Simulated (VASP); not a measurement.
Input of a VASP 6.6.1 run:

Contents of INCAR:

```
ALGO = Normal ; EDIFF = 1E-7
ENCUT = 520 ; GGA = PE
ISIF = 2 ; ISMEAR = -1
LASPH = T ; LCHARG = T
LELF = T ; LREAL = F
LVHAR = T ; LWAVE = F
NBANDS = 21 ; NELM = 80
PREC = Accurate ; SIGMA = 0.02
```

File KPOINTS:

```
k-points
0
Gamma
  8 8 8
```

File POSCAR:

```
PbF2
1.0
    0.0000000000      2.9938918508      2.9264370769
    2.9938918508      0.0000000000      2.9264370769
    2.9938918508      2.9938918508      0.0000000000
Pb F
1 2
Direct
    0.0000000000      0.0000000000      0.0000000000
    0.2500000000      0.2500000000      0.2500000000
    0.7500000000      0.7500000000      0.7500000000
```

Potentials or basis: VASP PAW PBE potentials, release 64 (Pb_d, F).

Command:

```bash
$ cat potpaw_PBE.64/Pb_d/POTCAR potpaw_PBE.64/F/POTCAR > POTCAR
$ mpirun -np 1 vasp_std > vasp.out
```

Q: Estimate the pressure.

A: 1.9 GPa.

Q: What does it give for the band gap on the k mesh?

A: 4.33 eV (least direct gap 4.54 eV).

Stress tensor (GPa, compression positive):
```
1.47 0.00 0.00
0.00 1.47 0.00
0.00 0.00 2.67
```

Caveat: the cell differs from its parent crystal (epitaxial xy strain +1.1%); the structure was generated, so it needn't be the stable form of PbF2; spin-orbit coupling is left out, which moves the levels of the heavy elements. A k mesh can miss the band edges.

Timing: the PBE single point behind this (3 atoms in its input) took 46 s of wall time on one MPI rank of Intel Xeon Platinum 8488C (Sapphire Rapids). The host was shared with other jobs.
